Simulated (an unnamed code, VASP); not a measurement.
# One calculation of HfMo, two programs

POSCAR

```
HfMo
1.0
    1.6712035000     -2.4724670000      0.0000000000
    1.6712035000      2.4724670000      0.0000000000
    0.0000000000      0.0000000000      4.4470110000
Hf Mo
1 1
Direct
    0.0000000000      0.0000000000      0.0000000000
    0.5000000000      0.5000000000      0.5000000000
```

Contents of INCAR.step1:

```
SYSTEM = HfMo
PREC     = Accurate       ! precision mode
ENCUT    = 600            ! plane-wave cutoff, eV
ISMEAR   = 0              ! smearing method
SIGMA    = 0.1            ! smearing width, eV
LREAL    = .FALSE.        ! projectors in reciprocal space
LASPH    = .TRUE.         ! aspherical terms in the spheres
NELM     = 80             ! most SCF steps
GGA      = PE             ! functional
ALGO     = Normal         ! electronic algorithm
EDIFF    = 1E-4           ! SCF threshold, eV
LWAVE    = .TRUE.         ! write WAVECAR
LCHARG   = .FALSE.        ! write CHGCAR
KPAR     = 4
```

INCAR.step2

```
SYSTEM = HfMo
PREC     = Accurate       ! precision mode
ENCUT    = 600            ! plane-wave cutoff, eV
EDIFF    = 1E-6           ! SCF threshold, eV
ISMEAR   = 0              ! smearing method
SIGMA    = 0.1            ! smearing width, eV
LREAL    = .FALSE.        ! projectors in reciprocal space
LASPH    = .TRUE.         ! aspherical terms in the spheres
NELM     = 80             ! most SCF steps
ALGO     = Normal         ! electronic algorithm
ISIF     = 3              ! what is computed and relaxed
LWAVE    = .FALSE.        ! write WAVECAR
LCHARG   = .FALSE.        ! write CHGCAR
METAGGA  = R2SCAN         ! meta-GGA
LMIXTAU  = .TRUE.       
IBRION   = 2              ! ionic algorithm
NSW      = 100            ! ionic steps
EDIFFG   = -0.01          ! ionic threshold
ISTART   = 1            
KPAR     = 4
```

KPOINTS

```
regular mesh
0
G
  20 20 12
  0 0 0
```

Input for the unnamed code:

```yaml
crystal:
  lattice:
    - [1.6712035, -2.472467, 0.0]
    - [1.6712035, 2.472467, 0.0]
    - [0.0, 0.0, 4.447011]
  atoms:
    - { symbol: Hf, position: [0.0, 0.0, 0.0] }
    - { symbol: Mo, position: [0.5, 0.5, 0.5] }
basis:
  ecutwfc: 500
kpoints:
  mp_grid: { grid: [20, 20, 12] }
hamiltonian:
  xc: r2scan
scf:
  occupations: { method: gaussian, width: 0.1 }
output:
  forces: true
  stress: true
  eigenvalues: true
relax:
  adjacent_minimum: "off"
  f_tol: 0.01
  max_steps: 80
  cell: { stress_tol: 0.05 }
```

Alike in both runs: task relaxation of cell and atoms; functional r2SCAN; k mesh 20 × 20 × 12; occupations gaussian, width 0.1 eV; no spin polarisation.

```csv
,VASP,unnamed code
version,VASP 6.6.1,unnamed code
potentials or method,"VASP PAW PBE potentials, release 64 (Hf_pv, Mo_sv)","scalar-relativistic, plane waves, PAW"
plane-wave cutoff (eV),600,500
valence electrons in the cell,24,40
```

```tsv
	VASP	unnamed code	unnamed code less VASP
gap on the k mesh at the Fermi level, each at its own relaxed structure (eV)	none	none	-
relaxed volume (Å³/atom)	18.16	18.18	+0.025
relaxed length of the cell vector where the two differ most in proportion (Å)	4.423	4.429	+0.0057
```

VASP's potentials were made for PBE, not for r2SCAN. A gap of «none» marks a metal or a gap that the smearing closes. VASP's potentials hold 24 valence electrons a cell and the unnamed code's 40, so a difference there can come from the potentials and not from the codes.

Neither program's run includes spin-orbit coupling.

Run times:

|  | unnamed code | VASP |
| --- | --- | --- |
| wall time | 11 min | not given |
| run on | 1 thread | 4 cores (one MPI rank each) |
| processor | Arm Neoverse V1 | Intel Xeon 6975P-C (Granite Rapids) |
| launch command | `dft run input.yaml --threads 1 --pin off --max-ram 2560MiB --backend cpu --events-out ev --progress --plain --runs-dir out` | `mpirun -np 4 vasp_std > vasp.out` |

Each run was timed once on a host shared with other jobs, which can slow it. The unnamed code's time covers its whole relaxation, of 7 steps. The unnamed code was a development build.
